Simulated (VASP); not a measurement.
# O2 in VASP: relaxation of the atoms with r2SCAN

Aim: the relaxation of the atoms of O2 with r2SCAN.

Everything below comes from runs of VASP 6.6.1. Logs are shortened: lines on timing, memory, paths and dates and some standing lists are left out, and cuts for length are marked.

### 1 The cell of the first run

The cell holds a molecule in a box, 2 atoms: a = 12.000 Å, b = 12.300 Å, c = 12.600 Å, α = 90.00°, β = 90.00°, γ = 90.00°.

### 2 Relaxation of the atoms, r2SCAN, collinear spin, ferromagnetic start

POSCAR

```
O
1.0
   12.0000000000      0.0000000000      0.0000000000
    0.0000000000     12.3000000000      0.0000000000
    0.0000000000      0.0000000000     12.6000000000
O
2
Direct
    0.5000000000      0.5000000000      0.4515873016
    0.5000000000      0.5000000000      0.5484126984
```

INCAR.step1

```
SYSTEM = O
PREC = Accurate
ENCUT = 520
ISMEAR = -1
SIGMA = 0.01
LREAL = .False.
LASPH = .True.
NELM = 150
ISPIN = 2
MAGMOM = 1 1
GGA = PE
ALGO = Normal
EDIFF = 1E-4
LWAVE = .True.
LCHARG = .False.
```

INCAR.step2

```
SYSTEM = O
PREC = Accurate
ENCUT = 520
EDIFF = 1E-7
ISMEAR = -1
SIGMA = 0.01
LREAL = .False.
LASPH = .True.
NELM = 150
ALGO = Normal
ISIF = 2
LWAVE = .False.
LCHARG = .False.
ISPIN = 2
MAGMOM = 1 1
LORBIT = 11
METAGGA = R2SCAN
LMIXTAU = .True.
IBRION = 2
NSW = 80
EDIFFG = -0.01
ISTART = 1
```

KPOINTS

```
Automatic mesh
0
Gamma
  1 1 1
  0 0 0
```

Potentials or basis: VASP PAW PBE potentials, release 64 (O).

Started as:

```sh
cat potpaw_PBE.64/O/POTCAR > POTCAR
cp INCAR.step1 INCAR
mpirun -np 1 vasp_gam > vasp.out
cp INCAR.step2 INCAR
mpirun -np 1 vasp_gam > vasp.out
```

OUTCAR:

```text
SYSTEM = O
   PREC = Accurate
   ENCUT = 520
   EDIFF = 1E-7
   ISMEAR = -1
   LREAL = .False.
   LASPH = .True.
   NELM = 150
   ISIF = 2
   ISPIN = 2
   LORBIT = 11
   METAGGA = R2SCAN
   IBRION = 2
   NSW = 80
   EDIFFG = -0.01
   ISTART = 1

 ion  position               nearest neighbor table
   1  0.500  0.500  0.452-   2 1.22
   2  0.500  0.500  0.548-   1 1.22

  LATTYP: Found a simple orthorhombic cell.
 ALAT       =    12.0000000000
 B/A-ratio  =     1.0250000000
 C/A-ratio  =     1.0500000000

  Lattice vectors:

 A1 = (  12.0000000000,   0.0000000000,   0.0000000000)
 A2 = (   0.0000000000,  12.3000000000,   0.0000000000)
 A3 = (   0.0000000000,   0.0000000000,  12.6000000000)

Analysis of symmetry for initial positions (statically):
=====================================================================
 Subroutine PRICEL returns:
 Original cell was already a primitive cell.

 Routine SETGRP: Setting up the symmetry group for a
 simple orthorhombic supercell.

 Subroutine GETGRP returns: Found  8 space group operations
 (whereof  8 operations were pure point group operations)
 out of a pool of  8 trial point group operations.

The static configuration has the point symmetry D_2h.

Analysis of symmetry for dynamics (positions and initial velocities):
=====================================================================
 Subroutine PRICEL returns:
 Original cell was already a primitive cell.

 Routine SETGRP: Setting up the symmetry group for a
 simple orthorhombic supercell.

 Subroutine GETGRP returns: Found  8 space group operations
 (whereof  8 operations were pure point group operations)
 out of a pool of  8 trial point group operations.

The dynamic configuration has the point symmetry D_2h.

Analysis of structural, dynamic, and magnetic symmetry:
=====================================================================
 Subroutine PRICEL returns:
 Original cell was already a primitive cell.

 Routine SETGRP: Setting up the symmetry group for a
 simple orthorhombic supercell.

 Subroutine GETGRP returns: Found  8 space group operations
 (whereof  8 operations were pure point group operations)
 out of a pool of  8 trial point group operations.

The overall configuration has the point symmetry D_2h.

 Subroutine INISYM returns: Found  8 space group operations
 (whereof  8 operations are pure point group operations),
 and found     1 'primitive' translations

----------------------------------------------------------------------------------------

                                     Primitive cell

  volume of cell :    1859.7600

  direct lattice vectors                    reciprocal lattice vectors
    12.000000000  0.000000000  0.000000000     0.083333333  0.000000000  0.000000000
     0.000000000 12.300000000  0.000000000     0.000000000  0.081300813  0.000000000
     0.000000000  0.000000000 12.600000000     0.000000000  0.000000000  0.079365079

  length of vectors
    12.000000000 12.300000000 12.600000000     0.083333333  0.081300813  0.079365079

  position of ions in fractional coordinates (direct lattice)
     0.500000000  0.500000000  0.451587302
     0.500000000  0.500000000  0.548412698

  ion indices of the primitive-cell ions
   primitive index   ion index
                 1           1
                 2           2

----------------------------------------------------------------------------------------

 KPOINTS: Automatic mesh

Automatic generation of k-mesh.
 Grid dimensions read from file:
 generate k-points for:    1    1    1

 Generating k-lattice:

  Cartesian coordinates                     Fractional coordinates (reciprocal lattice)
     0.083333333  0.000000000  0.000000000     1.000000000  0.000000000  0.000000000
     0.000000000  0.081300813  0.000000000     0.000000000  1.000000000  0.000000000
     0.000000000  0.000000000  0.079365079     0.000000000  0.000000000  1.000000000

  Length of vectors
     0.083333333  0.081300813  0.079365079

  Shift w.r.t. Gamma in fractional coordinates (k-lattice)
     0.000000000  0.000000000  0.000000000

 Subroutine IBZKPT returns following result:
 ===========================================

 Found      1 irreducible k-points:

 Following reciprocal coordinates:
            Coordinates               Weight
  0.000000  0.000000  0.000000      1.000000
   k-points           NKPTS =      1   k-points in BZ     NKDIM =      1   number of bands    NBANDS=     11
   number of dos      NEDOS =    301   number of ions     NIONS =      2
   total plane-waves  NPLWV = 829440
   dimension x,y,z NGX =    90 NGY =   96 NGZ =   96
   dimension x,y,z NGXF=   180 NGYF=  192 NGZF=  192
   ions per type =               2
   NGX,Y,Z   is equivalent  to a cutoff of  12.47, 12.98, 12.67 a.u.
   NGXF,Y,Z  is equivalent  to a cutoff of  24.94, 25.95, 25.33 a.u.
 SYSTEM =  O
   PREC   = accura    normal or accurate (medium, high low for compatibility)
   ISTART =      1    job   : 0-new  1-cont  2-samecut
   ICHARG =      0    charge: 1-file 2-atom 10-const
   ISPIN  =      2    spin polarized calculation?
   LNONCOLLINEAR =      F non collinear calculations
   LSORBIT =      F    spin-orbit coupling
   LASPH  =      T    aspherical Exc in radial PAW
   ENCUT  =  520.0 eV  38.22 Ry    6.18 a.u.  22.31 22.87 23.43*2*pi/ulx,y,z
   NELM   =    150;   NELMIN=  2; NELMDL=  0     # of ELM steps
   EDIFF  = 0.1E-06   stopping-criterion for ELM
   LREAL  =      F    real-space projection
   EDIFFG = -.1E-01   stopping-criterion for IOM
   NSW    =     80    number of steps for IOM
   IBRION =      2    ionic relax: 0-MD 1-quasi-New 2-CG
   NFREE  =      1    steps in history (QN), initial steepest desc. (CG)
   ISIF   =      2    stress and relaxation
   ISYM   =      2    0-nonsym 1-usesym 2-fastsym
   POTIM  = 0.5000    time-step for ionic-motion
   TEBEG  =    0.0;   TEEND  =   0.0 temperature during run
   PSTRESS=    0.0 pullay stress
   NELECT =      12.0000    total number of electrons
   NUPDOWN=      -1.0000    fix difference up-down
   EMIN   =  10.00;   EMAX   =-10.00  energy-range for DOS
   EFERMI =   0.00;   METHOD = LEGACY
   ISMEAR =    -1;   SIGMA  =   0.01  broadening in eV -4-tet -1-fermi 0-gaus
   EFERMI_NEDOS =   21; number of points for ismear=-14 and -15
   IALGO  =     38    algorithm
   IMIX   =      4    mixing-type and parameters
     AMIX     =   0.40;   BMIX     =  1.00
     AMIX_MAG =   1.60;   BMIX_MAG =  1.00
  volume/ion in A,a.u.               =     929.88      6275.14
  Fermi-wavevector in a.u.,A,eV,Ry     =   0.304778  0.575946  1.263836  0.092889
  Thomas-Fermi vector in A             =   1.177187
   LORBIT       =     11    0 simple, 1 ext, 2 COOP (PROOUT), +10 PAW based schemes
   METAGGA = R2SCAN    functional components
   LHFCALC =     F    Hartree Fock is set to
   AEXX    =    0.0000 exact exchange contribution
   IVDW    =     0    specifies the selected vdW correction
   LEPSILON=     F    determine dielectric tensor
   LRPA    =     F    only Hartree local field effects (RPA)
 conjugate gradient relaxation of ions
 spin polarized calculation
  energy-cutoff  :      520.00
  volume of cell :     1859.76
 maximum number of plane-waves:     25042
 NGX is ok and might be reduce to    90

--------------------------------------- Ionic step        1  -------------------------------------------

 number of electron      11.9999999 magnetization       1.9999999

 Free energy of the ion-electron system (eV)
  ---------------------------------------------------
  ext. energy  EPLUGINS =         0.00000000
  ---------------------------------------------------
  free energy    TOTEN  =       -11.86073882 eV

  energy without entropy =      -11.86073882  energy(sigma->0) =      -11.86073882

------------------------ aborting loop because EDIFF is reached ----------------------------------------

  FORCE on cell =-STRESS in cart. coord.  units (eV):
  Direction    XX          YY          ZZ          XY          YZ          ZX
  --------------------------------------------------------------------------------------
  -------------------------------------------------------------------------------------
  Total       -0.0754733     -0.0741107      0.1510890      0.0000000      0.0000000      0.0000000
  in kB       -0.0650200     -0.0638461      0.1301627      0.0000000      0.0000000      0.0000000
  external PRESSURE =       0.0004322 kB  Pullay stress =       0.0000000 kB
[... 57 lines left out ...]
  energy  without entropy=      -11.8507917172  energy(sigma->0) =      -11.85079172

--------------------------------------- Ionic step        3  -------------------------------------------

 number of electron      11.9999999 magnetization       2.0000005

 Free energy of the ion-electron system (eV)
  ---------------------------------------------------
  ext. energy  EPLUGINS =         0.00000000
  ---------------------------------------------------
  free energy    TOTEN  =       -11.86097423 eV

  energy without entropy =      -11.86097423  energy(sigma->0) =      -11.86097423

 E-fermi :  -7.2788     XC(G=0):  -0.2046

 val. band max:       -7.5257207012   @ k =   0.0000   0.0000   0.0000
 cond. band min:      -4.0823036032   @ k =   0.0000   0.0000   0.0000
 fundamental gap:      3.4434170980
 Fermi energy:        -7.2788054312

 spin component 1

 k-point     1 :       0.0000    0.0000    0.0000
  band No.  band energies     occupation
      1     -34.2586      1.00000
      2     -21.9678      1.00000
      3     -14.1244      1.00000
      4     -14.1244      1.00000
      5     -13.9334      1.00000
      6      -7.5258      1.00000
      7      -7.5257      1.00000
      8       0.0112      0.00000
      9       0.8872      0.00000
     10       0.9414      0.00000
     11       1.0341      0.00000
 Fermi energy:        -7.2788054312

 spin component 2

 k-point     1 :       0.0000    0.0000    0.0000
  band No.  band energies     occupation
      1     -32.8708      1.00000
      2     -19.5353      1.00000
      3     -12.8465      1.00000
      4     -11.6209      1.00000
      5     -11.6209      1.00000
      6      -4.0823      0.00000
      7      -4.0823      0.00000
      8       0.0437      0.00000
      9       0.9631      0.00000
     10       0.9814      0.00000
     11       1.0184      0.00000
[... 27 lines left out ...]
  FREE ENERGIE OF THE ION-ELECTRON SYSTEM (eV)
  ---------------------------------------------------
  free  energy   TOTEN  =       -11.8609742334 eV

  energy  without entropy=      -11.8609742334  energy(sigma->0) =      -11.86097423

 reached required accuracy - stopping structural energy minimisation

 total charge

# of ion       s       p       d       tot
------------------------------------------
    1        1.614   3.303   0.000   4.917
    2        1.614   3.303   0.000   4.917
--------------------------------------------------
tot          3.228   6.606   0.000   9.834

 magnetization (x)

# of ion       s       p       d       tot
------------------------------------------
    1        0.015   0.819   0.000   0.834
    2        0.015   0.819   0.000   0.834
--------------------------------------------------
tot          0.030   1.638   0.000   1.668
```

It took 38 min on 1 thread of Intel Xeon Platinum 8559C (Emerald Rapids), shared host; peak memory 2.6 GiB.

Results:

```
Free energy                                           : -11.8610 eV
Energy gained by relaxing                             : 0.1 meV/atom
Ionic steps                                           : 3
Gap between the frontier levels                       : 3.44 eV
Net moment                                            : 2.00 μB per cell
Site moments                                          : O +0.83 μB
Valence electrons inside the program's atomic spheres : O 4.92
```

The path:
```tsv
step	energy change (eV)	largest force (eV/Å)	pressure (GPa)
1	0.0000	0.1938	0.00
2	0.0099	1.2180	-0.05
3	-0.0002	0.0020	-0.01
```

Final structure:
```
CELL_PARAMETERS angstrom
12.00000 0.00000 0.00000
0.00000 12.30000 0.00000
0.00000 0.00000 12.60000
ATOMIC_POSITIONS crystal
O 0.50000 0.50000 0.45149
O 0.50000 0.50000 0.54851
```

Caveat: the standard files for N, O and F lose accuracy on very short bonds; the PAW data sets were made with another functional, which shifts forces and pressure a little.
